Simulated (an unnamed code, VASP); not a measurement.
**CoSi in VASP and in the unnamed code**

```
Co Si
1.0
     1.24341    0.71789    3.96051
    -1.24341    0.71789    3.96051
     0.00000   -1.43577    3.96051
Co Si
1 1
Direct
  0.00000 0.00000 0.00000
  0.50000 0.50000 0.50000
```

Alike in both runs: task relaxation of cell and atoms; functional PBE; k mesh 12 × 12 × 12; occupations gaussian, width 0.1 eV; collinear spin.

|  | VASP | unnamed code |
| --- | --- | --- |
| version | VASP 6.6.1 | unnamed code |
| potentials or method | VASP PAW PBE potentials, release 64 (Co, Si) | scalar-relativistic, plane waves, PAW |
| plane-wave cutoff (eV) | 600 | 420 |
| valence electrons in the cell | 13 | 21 |

```tsv
	VASP	unnamed code	unnamed code less VASP
gap on the k mesh at the Fermi level, each at its own relaxed structure (eV)	none	none	-
net moment per atom (μB)	0.12	0.12	+0.005
size of the moment on the site where the two differ most (μB)	0.26	0.28	+0.018
relaxed volume (Å³/atom)	11.12	11.13	+0.007
relaxed length of the cell vector where the two differ most in proportion (Å)	3.955	3.957	+0.0014
```

Site moments also hang on the region over which each program counts them. A gap of «none» marks a metal or a gap that the smearing closes. VASP's potentials hold 13 valence electrons a cell and the unnamed code's 21, so a difference there can come from the potentials and not from the codes.

Cost of the runs:

|  | VASP | unnamed code |
| --- | --- | --- |
| wall time | not given | 36 s |
| run on | 1 core | 1 thread |
| processor | virtual AMD Turin | Intel Xeon 6975P-C (Granite Rapids) |
| launch command | `mpirun -np 1 vasp_std > vasp.out` | `dft run input.yaml --threads 1 --pin off --max-ram 2560MiB --backend cpu --events-out ev --progress --plain --runs-dir out` |

Each run was timed once on a shared host, so it is rough. The unnamed code's time covers its whole relaxation, of 7 steps. The unnamed code was a development build.
